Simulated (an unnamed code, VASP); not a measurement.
**Two plane-wave programs on Pb**

The input POSCAR:

```
Pb
1.0
    3.4887744239      0.0000000000      0.0000000000
   -1.7443872120      3.0213672791      0.0000000000
    0.0000000000      0.0000000000     11.3088554809
Pb
4
Direct
    0.0000000000      0.0000000000      1.0000000000
    0.0000000000      0.0000000000      0.5000000000
    0.3333333333      0.6666666667      0.2500000000
    0.6666666667      0.3333333333      0.7500000000
```

Contents of INCAR.step1:

```
ALGO     = Normal         # electronic algorithm
EDIFF    = 1E-4           # SCF threshold, eV
ENCUT    = 520            # plane-wave cutoff, eV
GGA      = PE             # functional
ISMEAR   = -1             # smearing method
LASPH    = T              # aspherical terms in the spheres
LCHARG   = F              # write CHGCAR
LREAL    = F              # projectors in reciprocal space
LWAVE    = T              # write WAVECAR
NBANDS   = 36             # bands
NELM     = 100            # most SCF steps
PREC     = Accurate       # precision mode
SIGMA    = 0.1            # smearing width, eV
```

INCAR.step2

```
ALGO     = Normal         # electronic algorithm
EDIFF    = 1E-6           # SCF threshold, eV
ENCUT    = 520            # plane-wave cutoff, eV
ISIF     = 2              # what is computed and relaxed
ISMEAR   = -1             # smearing method
ISTART   = 1            
LASPH    = T              # aspherical terms in the spheres
LCHARG   = F              # write CHGCAR
LMIXTAU  = T            
LREAL    = F              # projectors in reciprocal space
LWAVE    = F              # write WAVECAR
METAGGA  = R2SCAN         # meta-GGA
NBANDS   = 36             # bands
NELM     = 100            # most SCF steps
PREC     = Accurate       # precision mode
SIGMA    = 0.1            # smearing width, eV
```

File KPOINTS:

```
k-points
0
Gamma
  12 12 3
```

Input for the unnamed code:

```yaml
crystal:
  lattice:
    - [3.4887744239, 0.0, 0.0]
    - [-1.744387212, 3.0213672791, 0.0]
    - [0.0, 0.0, 11.3088554809]
  atoms:
    - { symbol: Pb, position: [0.0, 0.0, 1.0] }
    - { symbol: Pb, position: [0.0, 0.0, 0.5] }
    - { symbol: Pb, position: [0.3333333333, 0.6666666667, 0.25] }
    - { symbol: Pb, position: [0.6666666667, 0.3333333333, 0.75] }
hamiltonian:
  xc: r2scan
  pseudopotentials:
    kind: paw
    paw:
      Pb: "pseudopotentials/Pb.paw"
basis:
  ecutwfc: 500
  fft_grid_basis: typed
kpoints:
  mp_grid: { grid: [12, 12, 3], shift: [0, 0, 0] }
magnetization:
  spin_polarized: false
scf:
  occupations: { method: fermi_dirac, width: 0.1 }
  lower_state_search: "off"
output:
  stress: true
```

Alike in both runs: task single point; functional r2SCAN; k mesh 12 × 12 × 3; occupations fermi-dirac, width 0.1 eV; no spin polarisation.

|  | VASP | unnamed code |
| --- | --- | --- |
| version | VASP 6.6.1 | unnamed code |
| potentials or method | VASP PAW PBE potentials, release 64 (Pb_d) | plane waves (500 eV) with PAW, scalar-relativistic |
| plane-wave cutoff (eV) | 520 | 500 |
| valence electrons in the cell | 56 | 56 |

```csv
,VASP,unnamed code,unnamed code less VASP
pressure (GPa),2.1,2.0,0.00
"traceless stress, the component that is largest in VASP (GPa)",0.38,0.38,-0.003
```

VASP's potentials were made for PBE, not for r2SCAN. With one functional, cell and mesh, what is left measures potentials, basis and numerics.

Neither program's run includes spin-orbit coupling.

Cost of the runs:

|  | unnamed code | VASP |
| --- | --- | --- |
| wall time | 31 s | not given |
| run on | 1 thread | 1 core |
| processor | Intel Xeon Platinum 8259CL (Skylake/Cascade Lake) | Intel Xeon 8259CL |
| launch command | `dft run input.yaml --threads 1 --pin off --max-ram 3584MiB --backend cpu --events-out ev --progress --plain --runs-dir out` | `mpirun -np 1 vasp_std > vasp.out` |

Each run was timed once on a host shared with other jobs, which can slow it. A run may also have computed things that aren't shown. The unnamed code was a development build. These times show the scale of the cost.
